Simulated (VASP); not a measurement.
# BAs (F-43m) in VASP: single point with PBEsol

Aim: the single point of BAs with PBEsol.

All numbers are computed with VASP 6.6.1; they aren't measurements. Logs are shortened: lines on timing, memory, paths and dates and some standing lists are left out, and cuts for length are marked.

## 1. The cell of the first run

The structure is cubic, space group F-43m (No. 216). Conventional cell: a = 4.768 Å, b = 4.768 Å, c = 4.768 Å, α = 90.00°, β = 90.00°, γ = 90.00°. Within 2.7 Å of B (site symmetry -43m) lie 4 As at 2.06 Å. Within 2.7 Å of As (site symmetry -43m) lie 4 B at 2.06 Å.

## 2. Single point, PBEsol

INCAR

```
PREC = Accurate ; ENCUT = 500
EDIFF = 1E-6 ; ISMEAR = -1
SIGMA = 0.05 ; LREAL = Auto
LASPH = T ; NELM = 120
ALGO = Normal ; ISIF = 2
LWAVE = F ; LCHARG = F
GGA = PS ; ISYM = 0
NBANDS = 166 ; GGA_COMPAT = F
```

KPOINTS

```
Automatic mesh
0
Gamma
  1 1 1
  0.25 0.25 0.25
```

POSCAR

```
BAs
1.0
    9.5357640000      0.0000000000      0.0000000000
    0.0000000000      9.5357640000      0.0000000000
    0.0000000000      0.0000000000      9.5357640000
B As
32 32
Direct
    0.0000000000      0.0000000000      0.0000000000
    0.0000000000      0.0000000000      0.5000000000
    0.0000000000      0.5000000000      0.0000000000
    0.0000000000      0.5000000000      0.5000000000
    0.5000000000      0.0000000000      0.0000000000
    0.5000000000      0.0000000000      0.5000000000
    0.5000000000      0.5000000000      0.0000000000
    0.5000000000      0.5000000000      0.5000000000
    0.2500000000      0.2500000000      0.0000000000
    0.2500000000      0.2500000000      0.5000000000
    0.2500000000      0.7500000000      0.0000000000
    0.2500000000      0.7500000000      0.5000000000
    0.7500000000      0.2500000000      0.0000000000
    0.7500000000      0.2500000000      0.5000000000
    0.7500000000      0.7500000000      0.0000000000
    0.7500000000      0.7500000000      0.5000000000
    0.2500000000      0.0000000000      0.2500000000
    0.2500000000      0.0000000000      0.7500000000
    0.2500000000      0.5000000000      0.2500000000
    0.2500000000      0.5000000000      0.7500000000
    0.7500000000      0.0000000000      0.2500000000
    0.7500000000      0.0000000000      0.7500000000
    0.7500000000      0.5000000000      0.2500000000
    0.7500000000      0.5000000000      0.7500000000
    0.0000000000      0.2500000000      0.2500000000
    0.0000000000      0.2500000000      0.7500000000
    0.0000000000      0.7500000000      0.2500000000
    0.0000000000      0.7500000000      0.7500000000
    0.5000000000      0.2500000000      0.2500000000
    0.5000000000      0.2500000000      0.7500000000
    0.5000000000      0.7500000000      0.2500000000
    0.5000000000      0.7500000000      0.7500000000
    0.1250000000      0.1250000000      0.1250000000
    0.1250000000      0.1250000000      0.6250000000
    0.1250000000      0.6250000000      0.1250000000
    0.1250000000      0.6250000000      0.6250000000
    0.6250000000      0.1250000000      0.1250000000
    0.6250000000      0.1250000000      0.6250000000
    0.6250000000      0.6250000000      0.1250000000
    0.6250000000      0.6250000000      0.6250000000
    0.3750000000      0.3750000000      0.1250000000
    0.3750000000      0.3750000000      0.6250000000
    0.3750000000      0.8750000000      0.1250000000
    0.3750000000      0.8750000000      0.6250000000
    0.8750000000      0.3750000000      0.1250000000
    0.8750000000      0.3750000000      0.6250000000
    0.8750000000      0.8750000000      0.1250000000
    0.8750000000      0.8750000000      0.6250000000
    0.3750000000      0.1250000000      0.3750000000
    0.3750000000      0.1250000000      0.8750000000
    0.3750000000      0.6250000000      0.3750000000
    0.3750000000      0.6250000000      0.8750000000
    0.8750000000      0.1250000000      0.3750000000
    0.8750000000      0.1250000000      0.8750000000
    0.8750000000      0.6250000000      0.3750000000
    0.8750000000      0.6250000000      0.8750000000
    0.1250000000      0.3750000000      0.3750000000
    0.1250000000      0.3750000000      0.8750000000
    0.1250000000      0.8750000000      0.3750000000
    0.1250000000      0.8750000000      0.8750000000
    0.6250000000      0.3750000000      0.3750000000
    0.6250000000      0.3750000000      0.8750000000
    0.6250000000      0.8750000000      0.3750000000
    0.6250000000      0.8750000000      0.8750000000
```

Potentials or basis: VASP PAW PBE potentials, release 64 (B, As).

Command:

```
> cat potpaw_PBE.64/B/POTCAR potpaw_PBE.64/As/POTCAR > POTCAR
> mpirun -np 1 vasp_std > vasp.out
```

OUTCAR:

```text
PREC = Accurate
   ENCUT = 500
   EDIFF = 1E-6
   ISMEAR = -1
   LREAL = Auto
   LASPH = T
   NELM = 120
   ISIF = 2
   GGA = PS
   ISYM = 0

 ion  position               nearest neighbor table
   1  0.000  0.000  0.000-  33 2.06  47 2.06  54 2.06  60 2.06
   2  0.000  0.000  0.500-  34 2.06  48 2.06  53 2.06  59 2.06
   3  0.000  0.500  0.000-  35 2.06  45 2.06  56 2.06  58 2.06
   4  0.000  0.500  0.500-  36 2.06  46 2.06  55 2.06  57 2.06
   5  0.500  0.000  0.000-  37 2.06  43 2.06  50 2.06  64 2.06
   6  0.500  0.000  0.500-  38 2.06  44 2.06  49 2.06  63 2.06
[... 56 lines left out ...]
  63  0.625  0.875  0.375-   6 2.06  16 2.06  21 2.06  31 2.06
  64  0.625  0.875  0.875-   5 2.06  15 2.06  22 2.06  32 2.06

IMPORTANT INFORMATION: All symmetrisations will be switched off!
NOSYMM: (Re-)initialisation of all symmetry stuff for point group C_1.

----------------------------------------------------------------------------------------

                                     Primitive cell

  volume of cell :     867.0946

  direct lattice vectors                    reciprocal lattice vectors
     9.535764000  0.000000000  0.000000000     0.104868367  0.000000000  0.000000000
     0.000000000  9.535764000  0.000000000     0.000000000  0.104868367  0.000000000
     0.000000000  0.000000000  9.535764000     0.000000000  0.000000000  0.104868367

  length of vectors
     9.535764000  9.535764000  9.535764000     0.104868367  0.104868367  0.104868367

  position of ions in fractional coordinates (direct lattice)
     0.000000000  0.000000000  0.000000000
     0.000000000  0.000000000  0.500000000
     0.000000000  0.500000000  0.000000000
     0.000000000  0.500000000  0.500000000
     0.500000000  0.000000000  0.000000000
     0.500000000  0.000000000  0.500000000
[... 56 lines left out ...]
     0.625000000  0.875000000  0.375000000
     0.625000000  0.875000000  0.875000000

  ion indices of the primitive-cell ions
   primitive index   ion index
                 1           1
                 2           2
                 3           3
                 4           4
                 5           5
                 6           6
[... 56 lines left out ...]
                63          63
                64          64

----------------------------------------------------------------------------------------

 KPOINTS: Automatic mesh

Automatic generation of k-mesh.
 Grid dimensions read from file:
 generate k-points for:    1    1    1

 Generating k-lattice:

  Cartesian coordinates                     Fractional coordinates (reciprocal lattice)
     0.104868367  0.000000000  0.000000000     1.000000000  0.000000000  0.000000000
     0.000000000  0.104868367  0.000000000     0.000000000  1.000000000  0.000000000
     0.000000000  0.000000000  0.104868367     0.000000000  0.000000000  1.000000000

  Length of vectors
     0.104868367  0.104868367  0.104868367

  Shift w.r.t. Gamma in fractional coordinates (k-lattice)
     0.250000000  0.250000000  0.250000000

 Subroutine IBZKPT returns following result:
 ===========================================

 Found      4 irreducible k-points:

 Following reciprocal coordinates:
            Coordinates               Weight
  0.250000  0.250000  0.250000      2.000000
 -0.250000  0.250000  0.250000      2.000000
 -0.250000 -0.250000  0.250000      2.000000
  0.250000 -0.250000  0.250000      2.000000
   k-points           NKPTS =      4   k-points in BZ     NKDIM =      4   number of bands    NBANDS=    166
   number of dos      NEDOS =    301   number of ions     NIONS =     64
   total plane-waves  NPLWV = 343000
   dimension x,y,z NGX =    70 NGY =   70 NGZ =   70
   dimension x,y,z NGXF=   140 NGYF=  140 NGZF=  140
   ions per type =              32  32
   NGX,Y,Z   is equivalent  to a cutoff of  12.20, 12.20, 12.20 a.u.
   NGXF,Y,Z  is equivalent  to a cutoff of  24.41, 24.41, 24.41 a.u.
 SYSTEM =  unknown system
   PREC   = accura    normal or accurate (medium, high low for compatibility)
   ISTART =      0    job   : 0-new  1-cont  2-samecut
   ICHARG =      2    charge: 1-file 2-atom 10-const
   ISPIN  =      1    spin polarized calculation?
   LNONCOLLINEAR =      F non collinear calculations
   LSORBIT =      F    spin-orbit coupling
   LASPH  =      T    aspherical Exc in radial PAW
   ENCUT  =  500.0 eV  36.75 Ry    6.06 a.u.  17.39 17.39 17.39*2*pi/ulx,y,z
   NELM   =    120;   NELMIN=  2; NELMDL= -5     # of ELM steps
   EDIFF  = 0.1E-05   stopping-criterion for ELM
   LREAL  =      T    real-space projection
   EDIFFG = 0.1E-04   stopping-criterion for IOM
   NSW    =      0    number of steps for IOM
   IBRION =     -1    ionic relax: 0-MD 1-quasi-New 2-CG
   NFREE  =      0    steps in history (QN), initial steepest desc. (CG)
   ISIF   =      2    stress and relaxation
   ISYM   =      0    0-nonsym 1-usesym 2-fastsym
   POTIM  = 0.5000    time-step for ionic-motion
   TEBEG  =    0.0;   TEEND  =   0.0 temperature during run
   PSTRESS=    0.0 pullay stress
   NELECT =     256.0000    total number of electrons
   NUPDOWN=      -1.0000    fix difference up-down
   EMIN   =  10.00;   EMAX   =-10.00  energy-range for DOS
   EFERMI =   0.00;   METHOD = LEGACY
   ISMEAR =    -1;   SIGMA  =   0.05  broadening in eV -4-tet -1-fermi 0-gaus
   EFERMI_NEDOS =   21; number of points for ismear=-14 and -15
   IALGO  =     38    algorithm
   IMIX   =      4    mixing-type and parameters
     AMIX     =   0.40;   BMIX     =  1.00
     AMIX_MAG =   1.60;   BMIX_MAG =  1.00
  volume/ion in A,a.u.               =      13.55        91.43
  Fermi-wavevector in a.u.,A,eV,Ry     =   1.090099  2.059989 16.168022  1.188316
  Thomas-Fermi vector in A             =   2.226316
   LORBIT       =      0    0 simple, 1 ext, 2 COOP (PROOUT), +10 PAW based schemes
   GGA     = PS    functional components
   LHFCALC =     F    Hartree Fock is set to
   AEXX    =    0.0000 exact exchange contribution
   IVDW    =     0    specifies the selected vdW correction
   LEPSILON=     F    determine dielectric tensor
   LRPA    =     F    only Hartree local field effects (RPA)
 non-spin polarized calculation
  energy-cutoff  :      500.00
  volume of cell :      867.09
 maximum number of plane-waves:     22040
 NGX is ok and might be reduce to    70

 number of electron     255.9999942 magnetization

 Free energy of the ion-electron system (eV)
  ---------------------------------------------------
  ext. energy  EPLUGINS =         0.00000000
  ---------------------------------------------------
  free energy    TOTEN  =      -390.49148310 eV

  energy without entropy =     -390.49148307  energy(sigma->0) =     -390.49148308

 E-fermi :   6.6363     XC(G=0): -10.7553

 val. band max:        5.6621854351   @ k =   0.2500  -0.2500   0.2500
 cond. band min:       7.6305365863   @ k =  -0.2500   0.2500   0.2500
 fundamental gap:      1.9683511512
 Fermi energy:         6.6363129836

 k-point     1 :       0.2500    0.2500    0.2500
  band No.  band energies     occupation
      1      -9.1244      2.00000
      2      -8.4479      2.00000
      3      -8.4479      2.00000
      4      -8.4479      2.00000
      5      -7.8093      2.00000
      6      -7.8093      2.00000
[... 132 lines left out ...]
    139       8.8910      0.00000
    140       8.8910      0.00000

 k-point     2 :      -0.2500    0.2500    0.2500
  band No.  band energies     occupation
      1      -9.1244      2.00000
      2      -8.4479      2.00000
      3      -8.4479      2.00000
      4      -8.4479      2.00000
      5      -7.8093      2.00000
      6      -7.8093      2.00000
[... 132 lines left out ...]
    139       8.8910      0.00000
    140       8.8910      0.00000

 k-point     3 :      -0.2500   -0.2500    0.2500
  band No.  band energies     occupation
      1      -9.1244      2.00000
      2      -8.4479      2.00000
      3      -8.4479      2.00000
      4      -8.4479      2.00000
      5      -7.8093      2.00000
      6      -7.8093      2.00000
[... 132 lines left out ...]
    139       8.8910      0.00000
    140       8.8910      0.00000

 k-point     4 :       0.2500   -0.2500    0.2500
  band No.  band energies     occupation
      1      -9.1244      2.00000
      2      -8.4479      2.00000
      3      -8.4479      2.00000
      4      -8.4479      2.00000
      5      -7.8093      2.00000
      6      -7.8093      2.00000
[... 132 lines left out ...]
    139       8.8910      0.00000
    140       8.8910      0.00000
 [bands above 140 left out]

------------------------ aborting loop because EDIFF is reached ----------------------------------------

  FORCE on cell =-STRESS in cart. coord.  units (eV):
  Direction    XX          YY          ZZ          XY          YZ          ZX
  --------------------------------------------------------------------------------------
  -------------------------------------------------------------------------------------
  Total        4.7491306      4.7491437      4.7491299     -0.0000142      0.0000061     -0.0000077
  in kB        8.7752241      8.7752483      8.7752227     -0.0000263      0.0000113     -0.0000143
  external PRESSURE =       8.7752317 kB  Pullay stress =       0.0000000 kB

 VOLUME and BASIS-vectors are now :
 -----------------------------------------------------------------------------
  energy-cutoff  :      500.00
  volume of cell :      867.09
      direct lattice vectors                 reciprocal lattice vectors
     9.535764000  0.000000000  0.000000000     0.104868367  0.000000000  0.000000000
     0.000000000  9.535764000  0.000000000     0.000000000  0.104868367  0.000000000
     0.000000000  0.000000000  9.535764000     0.000000000  0.000000000  0.104868367

 POSITION                                       TOTAL-FORCE (eV/Angst)
 -----------------------------------------------------------------------------------
      0.00000      0.00000      0.00000        -0.000001      0.000002     -0.000000
      0.00000      0.00000      4.76788        -0.000000      0.000001     -0.000000
      0.00000      4.76788      0.00000        -0.000000     -0.000002      0.000001
      0.00000      4.76788      4.76788        -0.000001     -0.000000      0.000000
      4.76788      0.00000      0.00000        -0.000002      0.000001      0.000002
      4.76788      0.00000      4.76788         0.000001      0.000001      0.000000
[... 56 lines left out ...]
      5.95985      8.34379      3.57591         0.000025     -0.000024     -0.000026
      5.95985      8.34379      8.34379         0.000027     -0.000023     -0.000028
 -----------------------------------------------------------------------------------
    total drift:                                0.000019     -0.000018     -0.000013

  FREE ENERGIE OF THE ION-ELECTRON SYSTEM (eV)
  ---------------------------------------------------
  free  energy   TOTEN  =      -390.4914830970 eV

  energy  without entropy=     -390.4914830683  energy(sigma->0) =     -390.49148308
```

It took 28 min on 1 thread of Oxide Virtual Turin-like, shared host; peak memory 0.84 GiB.

What came out:

* Free energy: -390.4915 eV
* Pressure: 0.9 GPa
* Band gap on the k mesh: 1.97 eV

Levels at points of the mesh, in eV from the valence-band top:
```
           k point  band 126  band 127  band 128  band 129  band 130  band 131
(0.25, 0.25, 0.25)     -0.76      0.00      0.00      1.97      1.97      1.97
```

Caveat: the PAW data sets were made with another functional, which shifts forces and pressure a little; a shifted mesh leaves out Γ, where band edges can lie.
